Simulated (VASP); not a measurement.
Crystal: HfAl3N.

```
Hf Al N
1.0
     4.58156    0.00000    0.00000
    -2.29078    3.96775    0.00000
     0.00000    0.00000    4.20135
Hf Al N
1 3 1
Direct
  0.00000 0.00000 0.50000
  0.50000 0.00000 0.00000
  0.00000 0.50000 0.00000
  0.50000 0.50000 0.00000
  0.00000 0.00000 0.00000
```

The cell was generated, and may not be a known phase.

- Program: VASP 6.6.1
- Task: relaxation of cell and atoms
- Functional: PBE
- Potentials or basis: VASP PAW PBE potentials, release 64 (Hf_pv, Al, N)
- Cutoff: 600 eV
- k mesh: 6 × 6 × 4
- Occupations: gaussian, width 0.1 eV
- Spin: no spin polarisation

At the start: pressure 22.8 GPa; volume 15.27 Å³/atom.

How do energy, volume and symmetry change on relaxing?

Over 6 steps the energy falls by 300.8 meV/atom and the volume is 18.82 Å³/atom (+23.2 %); space group P6/mmm (No. 191, to 0.1 Å) before and after.

The path:
```csv
step,energy change (eV),largest force (eV/Å),pressure (GPa),volume (Å³)
1,0.0000,0.0000,22.80,76.37
2,-1.2866,0.0000,-6.86,102.59
3,-1.4274,0.0000,-2.06,94.79
4,-1.4921,0.0000,1.84,92.74
5,-1.5022,0.0000,0.63,93.29
6,-1.5042,0.0000,0.01,94.09
```

Final structure:
```
Hf Al N
1.0
     5.11924    0.00000    0.00000
    -2.55962    4.43339    0.00000
     0.00000    0.00000    4.14585
Hf Al N
1 3 1
Direct
  0.00000 0.00000 0.50000
  0.50000 0.00000 0.00000
  0.00000 0.50000 0.00000
  0.50000 0.50000 0.00000
  0.00000 0.00000 0.00000
```

Caveat: the k points lie up to 0.38 Å⁻¹ apart in the final cell, too coarse for converged energies and pressures of a metal; the volume moved by over 15 % at a fixed basis, so the end points are rough.

The PBE cell relaxation behind this (5 atoms in its input) took 3.1 min of wall time on one MPI rank of AMD EPYC 7R32 (Zen 2). The command was `mpirun -np 1 vasp_std > vasp.out`. The host was shared with other jobs.
